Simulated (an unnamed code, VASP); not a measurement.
**ZnSe: VASP beside the unnamed code**

```
CELL_PARAMETERS angstrom
0.07081 2.83242 2.83242
2.83242 0.07081 2.83242
2.90323 2.90323 0.00000
ATOMIC_POSITIONS crystal
Zn 0.00423 0.00423 0.99577
Se 0.24577 0.24577 0.25423
```

Change from the starting cell: shear_xy strain +5.0%.

Alike in both runs: task single point; functional r2SCAN; k mesh 8 × 8 × 8; no spin polarisation.

|  | VASP | unnamed code |
| --- | --- | --- |
| version | VASP 6.6.1 | unnamed code |
| potentials or method | VASP PAW PBE potentials, release 64 (Zn, Se) | plane waves, PAW |
| plane-wave cutoff (eV) | 520 | 500 |
| occupations | gaussian, width 0.01 eV | fixed |
| valence electrons in the cell | 18 | 28 |

The unnamed code gave:

```
gap on the k mesh at the Fermi level (eV)                     : 1.68
pressure (GPa)                                                : 0.1
traceless stress, the component that is largest in VASP (GPa) : -2.08
```

Question: Which values does VASP return?

Answer: gap on the k mesh at the Fermi level (eV): 1.69; pressure (GPa): 0.2; traceless stress, the component that is largest in VASP (GPa): -2.09.

VASP's potentials were made for PBE, not for r2SCAN. VASP's potentials hold 18 valence electrons a cell and the unnamed code's 28, so a difference there can come from the potentials and not from the codes.

Time and hardware:

- unnamed code: 14 s of wall time on 4 threads of an Intel Xeon at 2.5 GHz (Skylake/Cascade Lake), started by `dft run input.yaml --threads 4 --pin off --max-ram 4608MiB --backend cpu --events-out ev --progress --plain --runs-dir out`.

Each run was timed once on a shared host, so it is rough. A time includes anything else that the run computed. The unnamed code was a development build.
